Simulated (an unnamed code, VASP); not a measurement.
Two plane-wave programs on Fe

File INCAR:

```
SYSTEM = Fe
ALGO = Normal
EDIFF = 1E-6
ENCUT = 600
GGA = PE
GGA_COMPAT = .FALSE.
ISIF = 2
ISMEAR = -1
ISPIN = 2
LASPH = .TRUE.
LCHARG = .FALSE.
LMAXMIX = 4
LORBIT = 11
LREAL = .FALSE.
LWAVE = .FALSE.
MAGMOM = 0.331 0.331 -0.986 -0.986
NBANDS = 28
NELM = 200
PREC = Accurate
SIGMA = 0.05
```

File KPOINTS:

```
k-points
0
G
  19 19 6
  0 0 0
```

The input POSCAR:

```
Fe
1.0
    2.4515931915      0.0000000000      0.0000000000
   -1.2257965958      2.1231419836      0.0000000000
    0.0000000000      0.0000000000      7.9647182775
Fe
4
Direct
    1.0000000000      0.0000000000      1.0000000000
    0.0000000000      0.0000000000      0.5000000000
    0.3333333333      0.6666666667      0.2500000000
    0.6666666667      0.3333333333      0.7500000000
```

Input for the unnamed code:

```yaml
crystal:
  lattice:
    - [2.4515931915, 0.0, 0.0]
    - [-1.2257965958, 2.1231419836, 0.0]
    - [0.0, 0.0, 7.9647182775]
  atoms:
    - { symbol: Fe, position: [1.0, 0.0, 1.0], spin: 0.331 }
    - { symbol: Fe, position: [0.0, 0.0, 0.5], spin: 0.331 }
    - { symbol: Fe, position: [0.3333333333, 0.6666666667, 0.25], spin: -0.986 }
    - { symbol: Fe, position: [0.6666666667, 0.3333333333, 0.75], spin: -0.986 }
hamiltonian:
  xc: pbe
  pseudopotentials:
    kind: paw
    paw:
      Fe: "pseudopotentials/Fe.paw"
basis:
  ecutwfc: 420
  fft_grid_basis: typed
kpoints:
  mp_grid: { grid: [19, 19, 6], shift: [0, 0, 0] }
magnetization:
  spin_polarized: true
scf:
  occupations: { method: fermi_dirac, width: 0.05 }
```

Alike in both runs: task single point; functional PBE; k mesh 19 × 19 × 6; occupations fermi-dirac, width 0.05 eV; collinear spin.

|  | VASP | unnamed code |
| --- | --- | --- |
| version | VASP 6.6.1 | unnamed code |
| potentials or method | VASP PAW PBE potentials, release 64 (Fe) | plane waves (420 eV) with PAW, scalar-relativistic |
| plane-wave cutoff (eV) | 600 | 420 |
| valence electrons in the cell | 32 | 64 |

```csv
,VASP,unnamed code,unnamed code less VASP
net moment per atom (μB),0.36,0.33,-0.032
size of the moment on the site where the two differ most (μB),0.33,1.11,+0.781
```

Site moments also hang on the region over which each program counts them. VASP's potentials hold 32 valence electrons a cell and the unnamed code's 64, so a difference there can come from the potentials and not from the codes. The unnamed code's warnings: look outside group, seeded moment not kept, stability check not made.

Time and hardware:

- unnamed code: 18 min of wall time on 1 thread of an Intel Xeon Platinum 8259CL (Skylake/Cascade Lake), started by `dft run input.yaml --threads 1 --pin off --max-ram 3584MiB --backend cpu --events-out ev --progress --plain --runs-dir out`.

Each time is that of a single run on a shared host, so it is rough. A run may also have computed things that aren't shown. The unnamed code was a development build.
